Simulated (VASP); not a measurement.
# EuO (Fm-3m) in VASP: single point with PBE+U

Aim: the single point of EuO with PBE+U.

Program: VASP 6.6.1. These are calculated values, not measurements. Logs are shortened: lines on timing, memory, paths and dates and some standing lists are left out, and cuts for length are marked.

## Step 1: The cell of the first run

Symmetry: Fm-3m, No. 225, cubic system. The conventional cell has a = 5.144 Å, b = 5.144 Å, c = 5.144 Å, α = 90.00°, β = 90.00°, γ = 90.00°. Within 3.4 Å of Eu (site symmetry m-3m) lie 6 O at 2.57 Å. Within 3.4 Å of O (site symmetry m-3m) lie 6 Eu at 2.57 Å.

## Step 2: Single point, PBE+U, collinear spin

File INCAR:

```
SYSTEM = EuO
PREC = Accurate
ENCUT = 600
EDIFF = 1E-6
ISMEAR = -1
SIGMA = 0.03
LREAL = .FALSE.
LASPH = .TRUE.
NELM = 200
ALGO = Normal
ISIF = 2
LWAVE = .FALSE.
LCHARG = .FALSE.
ISPIN = 2
MAGMOM = 7.42 7.42 -0.09 -0.09
LORBIT = 11
LMAXMIX = 6
LDAU = .TRUE.
LDAUTYPE = 2
LDAUL = 3 -1
LDAUU = 5.3 0
LDAUJ = 0 0
LDAUPRINT = 1
GGA = PE
NBANDS = 35
ISYM = 0
GGA_COMPAT = .FALSE.
```

File KPOINTS:

```
regular mesh
0
G
  6 6 3
  0 0 0
```

File POSCAR:

```
EuO
1.0
    0.0000000000      2.5719500000      2.5719500000
    2.5719500000      0.0000000000      2.5719500000
    5.1439000000      5.1439000000      0.0000000000
Eu O
2 2
Direct
    0.0000000000      0.0000000000      0.0000000000
    0.0000000000      0.0000000000      0.5000000000
    0.5000000000      0.5000000000      0.2500000000
    0.5000000000      0.5000000000      0.7500000000
```

Potentials or basis: VASP PAW PBE potentials, release 64 (Eu, O).

On the command line:

```
cat potpaw_PBE.64/Eu/POTCAR potpaw_PBE.64/O/POTCAR > POTCAR
mpirun -np 1 vasp_std > vasp.out
```

OUTCAR:

```text
SYSTEM = EuO
   PREC = Accurate
   ENCUT = 600
   EDIFF = 1E-6
   ISMEAR = -1
   LREAL = .FALSE.
   LASPH = .TRUE.
   NELM = 200
   ISIF = 2
   ISPIN = 2
   LORBIT = 11
   GGA = PE
   ISYM = 0

 ion  position               nearest neighbor table
   1  0.000  0.000  0.000-   4 2.57   3 2.57   4 2.57   3 2.57   4 2.57   3 2.57
   2  0.000  0.000  0.500-   3 2.57   3 2.57   4 2.57   3 2.57   4 2.57   4 2.57
   3  0.500  0.500  0.250-   1 2.57   1 2.57   2 2.57   1 2.57   2 2.57   2 2.57
   4  0.500  0.500  0.750-   2 2.57   1 2.57   2 2.57   1 2.57   2 2.57   1 2.57

IMPORTANT INFORMATION: All symmetrisations will be switched off!
NOSYMM: (Re-)initialisation of all symmetry stuff for point group C_1.

----------------------------------------------------------------------------------------

                                     Primitive cell

  volume of cell :      68.0530

  direct lattice vectors                    reciprocal lattice vectors
     0.000000000  2.571950000  2.571950000    -0.194405023  0.194405023  0.194405023
     2.571950000  0.000000000  2.571950000     0.194405023 -0.194405023  0.194405023
     5.143900000  5.143900000  0.000000000     0.097202512  0.097202512 -0.097202512

  length of vectors
     3.637286572  3.637286572  7.274573143     0.336719378  0.336719378  0.168359689

  position of ions in fractional coordinates (direct lattice)
     0.000000000  0.000000000  0.000000000
     0.000000000  0.000000000  0.500000000
     0.500000000  0.500000000  0.250000000
     0.500000000  0.500000000  0.750000000

  ion indices of the primitive-cell ions
   primitive index   ion index
                 1           1
                 2           2
                 3           3
                 4           4
[... 207 lines left out ...]
  o =  0.9594  v =  0.0000 -1.0000  0.0000  0.0000  0.0000  0.0000 -0.0000  0.0000  0.0000  0.0000  0.0000  0.0000  0.0000  0.0000      0.0000  0.0000  0.0000  0.0000  0.0000  0.0000  0.0000  0.0000  0.0000  0.0000  0.0000  0.0000  0.0000  0.0000
  o =  0.9680  v = -0.1457  0.0000 -0.1128 -0.5247  0.5089  0.0000 -0.6571  0.0000  0.0000  0.0000  0.0000  0.0000  0.0000  0.0000      0.0000  0.0000  0.0000  0.0000  0.0000  0.0000  0.0000  0.0000  0.0000  0.0000  0.0000  0.0000  0.0000  0.0000
  o =  0.9680  v =  0.5469 -0.0000  0.4237 -0.6699 -0.1650 -0.0000  0.2131  0.0000  0.0000  0.0000  0.0000  0.0000  0.0000  0.0000      0.0000  0.0000  0.0000  0.0000  0.0000  0.0000  0.0000  0.0000  0.0000  0.0000  0.0000  0.0000  0.0000  0.0000
  o =  0.9680  v =  0.5520  0.0001  0.4276  0.5253  0.2979 -0.0000 -0.3846  0.0000  0.0000  0.0000  0.0000  0.0000  0.0000  0.0000      0.0000  0.0000  0.0000  0.0000  0.0000  0.0000  0.0000  0.0000  0.0000  0.0000  0.0000  0.0000  0.0000  0.0000
  o =  0.9743  v = -0.3557  0.0000  0.4592  0.0000 -0.4727 -0.5524 -0.3661  0.0000  0.0000  0.0000  0.0000  0.0000  0.0000  0.0000      0.0000  0.0000  0.0000  0.0000  0.0000  0.0000  0.0000  0.0000  0.0000  0.0000  0.0000  0.0000  0.0000  0.0000
  o =  0.9743  v = -0.4758 -0.0000  0.6143  0.0000  0.1620  0.5952  0.1256  0.0000  0.0000  0.0000  0.0000  0.0000  0.0000  0.0000      0.0000  0.0000  0.0000  0.0000  0.0000  0.0000  0.0000  0.0000  0.0000  0.0000  0.0000  0.0000  0.0000  0.0000
  o =  0.9743  v = -0.1486 -0.0000  0.1918  0.0000  0.6127 -0.5836  0.4745  0.0000  0.0000  0.0000  0.0000  0.0000  0.0000  0.0000      0.0000  0.0000  0.0000  0.0000  0.0000  0.0000  0.0000  0.0000  0.0000  0.0000  0.0000  0.0000  0.0000  0.0000

 number of electron      45.9999999 magnetization      14.0000167

 Free energy of the ion-electron system (eV)
  ---------------------------------------------------
  ext. energy  EPLUGINS =         0.00000000
  ---------------------------------------------------
  free energy    TOTEN  =       -42.41534554 eV

  energy without entropy =      -42.41368360  energy(sigma->0) =      -42.41451457

 E-fermi :   3.7942     XC(G=0): -10.7690

 val. band max:        3.7088751415   @ k =   0.1667   0.1667   0.0000
 cond. band min:       3.8188111504   @ k =   0.0000   0.0000   0.0000
 fundamental gap:      0.1099360089
 Fermi energy:         3.7941809377

 spin component 1

 k-point     1 :       0.0000    0.0000    0.0000
  band No.  band energies     occupation
      1     -36.1031      1.00000
      2     -36.0045      1.00000
      3     -16.5466      1.00000
      4     -14.7472      1.00000
      5     -14.7472      1.00000
      6     -14.6566      1.00000
[... 1817 lines left out ...]
     34      13.2257      0.00000
     35      13.3076      0.00000

 [... further k-points ...]
[... 5 lines left out ...]
  --------------------------------------------------------------------------------------
  -------------------------------------------------------------------------------------
  Total        0.2231537      0.2230214      0.2230769      0.0000189      0.0000488      0.0001566
  in kB        5.2537228      5.2506087      5.2519145      0.0004444      0.0011492      0.0036879
  external PRESSURE =       5.2520820 kB  Pullay stress =       0.0000000 kB

 VOLUME and BASIS-vectors are now :
 -----------------------------------------------------------------------------
  energy-cutoff  :      600.00
  volume of cell :       68.05
      direct lattice vectors                 reciprocal lattice vectors
     0.000000000  2.571950000  2.571950000    -0.194405023  0.194405023  0.194405023
     2.571950000  0.000000000  2.571950000     0.194405023 -0.194405023  0.194405023
     5.143900000  5.143900000  0.000000000     0.097202512  0.097202512 -0.097202512

 POSITION                                       TOTAL-FORCE (eV/Angst)
 -----------------------------------------------------------------------------------
      0.00000      0.00000      0.00000        -0.000022     -0.000011      0.000026
      2.57195      2.57195      0.00000        -0.000003      0.000023     -0.000048
      2.57195      2.57195      2.57195        -0.000011     -0.000022      0.000035
      5.14390      5.14390      2.57195         0.000036      0.000010     -0.000013
 -----------------------------------------------------------------------------------
    total drift:                               -0.000049      0.000017     -0.000056

  FREE ENERGIE OF THE ION-ELECTRON SYSTEM (eV)
  ---------------------------------------------------
  free  energy   TOTEN  =       -42.4153455447 eV

  energy  without entropy=      -42.4136835997  energy(sigma->0) =      -42.41451457

 total charge

# of ion       s       p       d       f       tot
--------------------------------------------------
    1        2.032   5.798   0.312   6.796  14.938
    2        2.032   5.798   0.312   6.796  14.938
    3        1.551   3.406   0.000   0.000   4.958
    4        1.551   3.406   0.000   0.000   4.958
--------------------------------------------------
tot          7.168  18.408   0.624  13.591  39.791

 magnetization (x)

# of ion       s       p       d       f       tot
--------------------------------------------------
    1       -0.014  -0.112   0.079   6.761   6.714
    2       -0.014  -0.112   0.079   6.761   6.714
    3       -0.005  -0.091   0.000   0.000  -0.096
    4       -0.005  -0.091   0.000   0.000  -0.096
--------------------------------------------------
tot         -0.038  -0.407   0.158  13.522  13.236
```

Wall time 16 min (1 thread of Oxide Virtual Turin-like, shared host); peak memory 0.41 GiB.

What came out:

- Free energy: -42.4153 eV
- Pressure: 0.5 GPa
- Band gap on the k mesh: zero (filled and empty bands overlap)
- Net moment: 14.00 μB per cell
- Site moments: Eu +6.71; O -0.10 μB
- Valence electrons inside the program's atomic spheres: Eu 14.94; O 4.96

Eigenvalues of the final occupation matrices:
| site | spin | trace | eigenvalues |
| --- | --- | --- | --- |
| site 1 f | 1 | 6.79 | 0.96 0.97 0.97 0.97 0.97 0.97 0.97 |
| site 1 f | 2 | 0.02 | 0.00 0.00 0.00 0.00 0.00 0.00 0.00 |
| site 2 f | 1 | 6.79 | 0.96 0.97 0.97 0.97 0.97 0.97 0.97 |
| site 2 f | 2 | 0.02 | 0.00 0.00 0.00 0.00 0.00 0.00 0.00 |

Caveat: spin-orbit coupling is left out, which moves the levels of the heavy elements.

The gap in the log of VASP goes by the Fermi energy; the results here count the filled bands.